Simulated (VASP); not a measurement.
# Cu4Ru (I4/m) in VASP: single point with PBE

Aim: the single point of Cu4Ru with PBE.

All numbers are computed with VASP 6.6.1; they aren't measurements. Logs are shortened: lines on timing, memory, paths and dates and some standing lists are left out, and cuts for length are marked.

## 1. The cell of the first run

The structure is tetragonal, space group I4/m (No. 87). The conventional cell has a = 5.799 Å, b = 5.799 Å, c = 3.716 Å, α = 90.00°, β = 90.00°, γ = 90.00°. Within 3.4 Å of Cu (site symmetry m) lie 9 Cu at 2.58 to 2.62 Å and 3 Ru at 2.60 to 2.61 Å. Within 3.4 Å of Ru (site symmetry 4/m) lie 12 Cu at 2.60 to 2.61 Å.

## 2. Single point, PBE

File INCAR:

```
SYSTEM = Cu4Ru
  ALGO = Normal
  EDIFF = 1E-6
  ENCUT = 600
  GGA = PE
  GGA_COMPAT = .FALSE.
  ISIF = 2
  ISMEAR = 0
  LASPH = .TRUE.
  LCHARG = .FALSE.
  LREAL = .FALSE.
  LWAVE = .FALSE.
  NBANDS = 37
  NELM = 120
  PREC = Accurate
  SIGMA = 0.2
```

File KPOINTS:

```
k-points
0
G
  5 5 5
  0 0 0
```

File POSCAR:

```
Cu4Ru
1.0
   -2.8996884363      2.8996884363      1.8580814892
    2.8996884363     -2.8996884363      1.8580814892
    2.8996884363      2.8996884363     -1.8580814892
Cu Ru
4 1
Direct
    0.5989621046      0.1991320227      0.7980941273
    0.4010378954      0.8008679773      0.2019058727
    0.8008679773      0.5989621046      0.3998300819
    0.1991320227      0.4010378954      0.6001699181
    0.0000000000      0.0000000000      0.0000000000
```

Potentials or basis: VASP PAW PBE potentials, release 64 (Cu, Ru_pv).

Started as:

```bash
$ cat potpaw_PBE.64/Cu/POTCAR potpaw_PBE.64/Ru_pv/POTCAR > POTCAR
$ mpirun -np 1 vasp_std > vasp.out
```

OUTCAR:

```text
SYSTEM = Cu4Ru
   EDIFF = 1E-6
   ENCUT = 600
   GGA = PE
   ISIF = 2
   ISMEAR = 0
   LASPH = .TRUE.
   LREAL = .FALSE.
   NELM = 120
   PREC = Accurate

 ion  position               nearest neighbor table
   1  0.599  0.199  0.798-   2 2.58   5 2.60   4 2.60   3 2.60   3 2.60   4 2.60   3 2.60   4 2.60
                             5 2.61   5 2.61   2 2.62   2 2.62
   2  0.401  0.801  0.202-   1 2.58   5 2.60   3 2.60   4 2.60   4 2.60   4 2.60   3 2.60   3 2.60
                             5 2.61   5 2.61   1 2.62   1 2.62
   3  0.801  0.599  0.400-   4 2.58   5 2.60   2 2.60   1 2.60   1 2.60   1 2.60   2 2.60   2 2.60
                             5 2.61   5 2.61   4 2.62   4 2.62
   4  0.199  0.401  0.600-   3 2.58   5 2.60   1 2.60   2 2.60   1 2.60   2 2.60   2 2.60   1 2.60
                             5 2.61   5 2.61   3 2.62   3 2.62
   5  0.000  0.000  0.000-   1 2.60   2 2.60   4 2.60   3 2.60   3 2.61   3 2.61   4 2.61   1 2.61
                             2 2.61   4 2.61   2 2.61   1 2.61

  LATTYP: Found a body centered tetragonal cell.
 ALAT       =     5.7993768726
 C/A-ratio  =     0.6407865983

  Lattice vectors:

 A1 = (  -2.8996884363,   2.8996884363,   1.8580814892)
 A2 = (   2.8996884363,  -2.8996884363,   1.8580814892)
 A3 = (   2.8996884363,   2.8996884363,  -1.8580814892)

Analysis of symmetry for initial positions (statically):
=====================================================================
 Subroutine PRICEL returns:
 Original cell was already a primitive cell.

 Routine SETGRP: Setting up the symmetry group for a
 body centered tetragonal supercell.

 Subroutine GETGRP returns: Found  8 space group operations
 (whereof  8 operations were pure point group operations)
 out of a pool of 16 trial point group operations.

The static configuration has the point symmetry C_4h.

Analysis of symmetry for dynamics (positions and initial velocities):
=====================================================================
 Subroutine PRICEL returns:
 Original cell was already a primitive cell.

 Routine SETGRP: Setting up the symmetry group for a
 body centered tetragonal supercell.

 Subroutine GETGRP returns: Found  8 space group operations
 (whereof  8 operations were pure point group operations)
 out of a pool of 16 trial point group operations.

The dynamic configuration has the point symmetry C_4h.

 Subroutine INISYM returns: Found  8 space group operations
 (whereof  8 operations are pure point group operations),
 and found     1 'primitive' translations

----------------------------------------------------------------------------------------

                                     Primitive cell

  volume of cell :      62.4924

  direct lattice vectors                    reciprocal lattice vectors
    -2.899688436  2.899688436  1.858081489     0.000000000  0.172432319  0.269094764
     2.899688436 -2.899688436  1.858081489     0.172432319  0.000000000  0.269094764
     2.899688436  2.899688436 -1.858081489     0.172432319  0.172432319  0.000000000

  length of vectors
     4.502094277  4.502094277  4.502094277     0.319601152  0.319601152  0.243856123

  position of ions in fractional coordinates (direct lattice)
     0.598962105  0.199132023  0.798094127
     0.401037895  0.800867977  0.201905873
     0.800867977  0.598962105  0.399830082
     0.199132023  0.401037895  0.600169918
     0.000000000  0.000000000  0.000000000

  ion indices of the primitive-cell ions
   primitive index   ion index
                 1           1
                 2           2
                 3           3
                 4           4
                 5           5

----------------------------------------------------------------------------------------

 KPOINTS: k-points

Automatic generation of k-mesh.
 Grid dimensions read from file:
 generate k-points for:    5    5    5

 Generating k-lattice:

  Cartesian coordinates                     Fractional coordinates (reciprocal lattice)
     0.000000000  0.034486464  0.053818953     0.200000000 -0.000000000  0.000000000
     0.034486464  0.000000000  0.053818953    -0.000000000  0.200000000  0.000000000
     0.034486464  0.034486464  0.000000000     0.000000000  0.000000000  0.200000000

  Length of vectors
     0.063920230  0.063920230  0.048771225

  Shift w.r.t. Gamma in fractional coordinates (k-lattice)
     0.000000000  0.000000000  0.000000000

 Subroutine IBZKPT returns following result:
 ===========================================

 Found     21 irreducible k-points:

 Following reciprocal coordinates:
            Coordinates               Weight
  0.000000  0.000000  0.000000      1.000000
  0.200000 -0.000000  0.000000      8.000000
  0.400000 -0.000000  0.000000      8.000000
  0.200000  0.200000  0.000000      8.000000
  0.400000  0.200000 -0.000000      8.000000
 -0.200000 -0.400000  0.000000      8.000000
[... 13 lines left out ...]
 -0.400000  0.400000  0.400000      4.000000
 -0.400000 -0.400000  0.400000      2.000000
   k-points           NKPTS =     21   k-points in BZ     NKDIM =     21   number of bands    NBANDS=     37
   number of dos      NEDOS =    301   number of ions     NIONS =      5
   total plane-waves  NPLWV =  46656
   dimension x,y,z NGX =    36 NGY =   36 NGZ =   36
   dimension x,y,z NGXF=    72 NGYF=   72 NGZF=   72
   ions per type =               4   1
   NGX,Y,Z   is equivalent  to a cutoff of  13.29, 13.29, 13.29 a.u.
   NGXF,Y,Z  is equivalent  to a cutoff of  26.59, 26.59, 26.59 a.u.
 SYSTEM =  Cu4Ru
   PREC   = accura    normal or accurate (medium, high low for compatibility)
   ISTART =      0    job   : 0-new  1-cont  2-samecut
   ICHARG =      2    charge: 1-file 2-atom 10-const
   ISPIN  =      1    spin polarized calculation?
   LNONCOLLINEAR =      F non collinear calculations
   LSORBIT =      F    spin-orbit coupling
   LASPH  =      T    aspherical Exc in radial PAW
   ENCUT  =  600.0 eV  44.10 Ry    6.64 a.u.   8.99  8.99  8.99*2*pi/ulx,y,z
   NELM   =    120;   NELMIN=  2; NELMDL= -5     # of ELM steps
   EDIFF  = 0.1E-05   stopping-criterion for ELM
   LREAL  =      F    real-space projection
   EDIFFG = 0.1E-04   stopping-criterion for IOM
   NSW    =      0    number of steps for IOM
   IBRION =     -1    ionic relax: 0-MD 1-quasi-New 2-CG
   NFREE  =      0    steps in history (QN), initial steepest desc. (CG)
   ISIF   =      2    stress and relaxation
   ISYM   =      2    0-nonsym 1-usesym 2-fastsym
   POTIM  = 0.5000    time-step for ionic-motion
   TEBEG  =    0.0;   TEEND  =   0.0 temperature during run
   PSTRESS=    0.0 pullay stress
   NELECT =      58.0000    total number of electrons
   NUPDOWN=      -1.0000    fix difference up-down
   EMIN   =  10.00;   EMAX   =-10.00  energy-range for DOS
   EFERMI =   0.00;   METHOD = LEGACY
   ISMEAR =     0;   SIGMA  =   0.20  broadening in eV -4-tet -1-fermi 0-gaus
   EFERMI_NEDOS =   21; number of points for ismear=-14 and -15
   IALGO  =     38    algorithm
   IMIX   =      4    mixing-type and parameters
     AMIX     =   0.40;   BMIX     =  1.00
     AMIX_MAG =   1.60;   BMIX_MAG =  1.00
  volume/ion in A,a.u.               =      12.50        84.34
  Fermi-wavevector in a.u.,A,eV,Ry     =   1.596890  3.017685 34.695644  2.550058
  Thomas-Fermi vector in A             =   2.694582
   LORBIT       =      0    0 simple, 1 ext, 2 COOP (PROOUT), +10 PAW based schemes
   GGA     = PE    functional components
   LHFCALC =     F    Hartree Fock is set to
   AEXX    =    0.0000 exact exchange contribution
   IVDW    =     0    specifies the selected vdW correction
   LEPSILON=     F    determine dielectric tensor
   LRPA    =     F    only Hartree local field effects (RPA)
 non-spin polarized calculation
 Gauss-broadening in eV      SIGMA  =   0.20
  energy-cutoff  :      600.00
  volume of cell :       62.49
 maximum number of plane-waves:      2108
   NGX = 17   NGY = 17   NGZ = 17

 number of electron      58.0000009 magnetization

 Free energy of the ion-electron system (eV)
  ---------------------------------------------------
  ext. energy  EPLUGINS =         0.00000000
  ---------------------------------------------------
  free energy    TOTEN  =       -23.02308630 eV

  energy without entropy =      -22.92172328  energy(sigma->0) =      -22.97240479

 E-fermi :   8.2794     XC(G=0): -12.8751

 val. band max:        8.2751141744   @ k =  -0.4000   0.4000   0.0000
 cond. band min:       8.2900589561   @ k =  -0.4000   0.4000   0.4000
 fundamental gap:      0.0149447817
 Fermi energy:         8.2793802885

 k-point     1 :       0.0000    0.0000    0.0000
  band No.  band energies     occupation
      1     -33.8492      2.00000
      2     -33.7865      2.00000
      3     -33.7865      2.00000
      4      -0.5367      2.00000
      5       4.0901      2.00000
      6       4.1205      2.00000
[... 29 lines left out ...]
     36      17.3034      0.00000
     37      17.5532      0.00000

 k-point     2 :       0.2000   -0.0000    0.0000
  band No.  band energies     occupation
      1     -33.8550      2.00000
      2     -33.7864      2.00000
      3     -33.7864      2.00000
      4       0.1291      2.00000
      5       3.8655      2.00000
      6       3.9537      2.00000
[... 29 lines left out ...]
     36      14.8377      0.00000
     37      16.4493      0.00000

 k-point     3 :       0.4000   -0.0000    0.0000
  band No.  band energies     occupation
      1     -33.8644      2.00000
      2     -33.7862      2.00000
      3     -33.7861      2.00000
      4       1.8745      2.00000
      5       3.2337      2.00000
      6       3.6732      2.00000
[... 29 lines left out ...]
     36      16.2575      0.00000
     37      17.4887      0.00000
[... 641 lines left out ...]
 k-point    20 :      -0.4000    0.4000    0.4000
  band No.  band energies     occupation
      1     -33.8493      2.00000
      2     -33.7884      2.00000
      3     -33.7884      2.00000
      4       2.1519      2.00000
      5       3.0667      2.00000
      6       3.3805      2.00000
[... 29 lines left out ...]
     36      19.5030      0.00000
     37      19.9621      0.00000

 k-point    21 :      -0.4000   -0.4000    0.4000
  band No.  band energies     occupation
      1     -33.8550      2.00000
      2     -33.7879      2.00000
      3     -33.7879      2.00000
      4       2.9721      2.00000
      5       3.2279      2.00000
      6       3.3889      2.00000
[... 29 lines left out ...]
     36      18.5638      0.00000
     37      18.5638      0.00000

------------------------ aborting loop because EDIFF is reached ----------------------------------------

  FORCE on cell =-STRESS in cart. coord.  units (eV):
  Direction    XX          YY          ZZ          XY          YZ          ZX
  --------------------------------------------------------------------------------------
  -------------------------------------------------------------------------------------
  Total        0.0079358      0.0079358      0.2451479     -0.0000001      0.0000000      0.0000000
  in kB        0.2034577      0.2034577      6.2850876     -0.0000038      0.0000000      0.0000000
  external PRESSURE =       2.2306677 kB  Pullay stress =       0.0000000 kB

 VOLUME and BASIS-vectors are now :
 -----------------------------------------------------------------------------
  energy-cutoff  :      600.00
  volume of cell :       62.49
      direct lattice vectors                 reciprocal lattice vectors
    -2.899688436  2.899688436  1.858081489     0.000000000  0.172432319  0.269094764
     2.899688436 -2.899688436  1.858081489     0.172432319  0.000000000  0.269094764
     2.899688436  2.899688436 -1.858081489     0.172432319  0.172432319  0.000000000

 POSITION                                       TOTAL-FORCE (eV/Angst)
 -----------------------------------------------------------------------------------
      1.15484      3.47361      0.00000         0.005695     -0.022812      0.000000
      1.74485     -0.57392      1.85808        -0.005695      0.022812     -0.000000
      0.57392      1.74485      1.85808        -0.022812     -0.005695     -0.000000
      2.32577      1.15484      0.00000         0.022812      0.005695     -0.000000
      0.00000      0.00000      0.00000         0.000000     -0.000000     -0.000000
 -----------------------------------------------------------------------------------
    total drift:                                0.000000     -0.000000      0.000000

  FREE ENERGIE OF THE ION-ELECTRON SYSTEM (eV)
  ---------------------------------------------------
  free  energy   TOTEN  =       -23.0230862969 eV

  energy  without entropy=      -22.9217232786  energy(sigma->0) =      -22.97240479
```

It took 2.5 min on 1 thread of Intel Xeon 8481C, shared host; peak memory 0.23 GiB.

What came out:

| Quantity | Value |
| --- | --- |
| Free energy | -23.0231 eV |
| Pressure | 0.2 GPa |
| Largest force | 0.024 eV/Å |
| Band gap on the k mesh | zero (bands 29 and 30 overlap by 0.10 eV) |

Forces on the atoms (eV/Å):
```
Cu   0.006 -0.023  0.000
Cu  -0.006  0.023  0.000
Cu  -0.023 -0.006  0.000
Cu   0.023  0.006  0.000
Ru   0.000  0.000  0.000
```

Caveat: the k points lie up to 0.40 Å⁻¹ apart.
